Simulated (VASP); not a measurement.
Wanted: the native input for a VASP 6.6.1 run.

```
Task                   : single point
Functional             : PBEsol
Potentials or basis    : VASP PAW PBE potentials, release 64 (Sn_d, O)
Cutoff                 : 520 eV
k mesh                 : 8 × 6 × 8
Occupations            : gaussian, width 0.05 eV
Spin                   : no spin polarisation
Dipole correction      : no
Further INCAR settings : ALGO = Normal; EDIFF = 1e-07; NBANDS = 28
```

The structure of SnO lies in POSCAR:

```
SnO
1.0
    3.7506137125      0.0000000000      0.0000000000
    0.0000000000      6.4534792459      0.0000000000
    0.0000000000      0.0000000000      3.8941648049
Sn O
2 2
Direct
    0.0000000000      0.2337892808      0.5261742991
    0.5000000000      0.7662107192      0.0261742991
    0.0000000000      0.8853564082      0.7238267009
    0.5000000000      0.1146435918      0.2238267009
```

This cell differs from its parent crystal: strain +0.1312 x Voigt [1, 1, 0, 0, 0, 0].

The input as run:

INCAR

```
SYSTEM = SnO
ALGO = Normal ; EDIFF = 1E-7
ENCUT = 520 ; GGA = PS
ISIF = 2 ; ISMEAR = 0
LASPH = .True. ; LCHARG = .False.
LREAL = .False. ; LWAVE = .False.
NBANDS = 28 ; NELM = 80
PREC = Accurate ; SIGMA = 0.05
```

KPOINTS

```
k-points
0
Gamma
  8 6 8
  0 0 0
```

Potentials or basis: VASP PAW PBE potentials, release 64 (Sn_d, O).

Run with:

```sh
$ cat potpaw_PBE.64/Sn_d/POTCAR potpaw_PBE.64/O/POTCAR > POTCAR
$ mpirun -np 1 vasp_std > vasp.out
```

It gave:

```yaml
Pressure: -13.7 GPa
Largest_force: 2.747 eV/Å
Band_gap_on_the_k_mesh: 1.33 eV (least direct gap 1.96 eV)
```

Caveat: the cell differs from its parent crystal (strain +0.1312 x Voigt [1, 1, 0, 0, 0, 0]); the stress differs along the axes, from -17 to -9 GPa; the PAW data sets were made with another functional, which shifts forces and pressure a little; spin-orbit coupling is left out, which moves the levels of the heavy elements.

Wall time 120 s on 1 thread of AMD EPYC 9R45 96-Core Processor (Zen 5), on a shared host, peak memory 0.3 GiB.
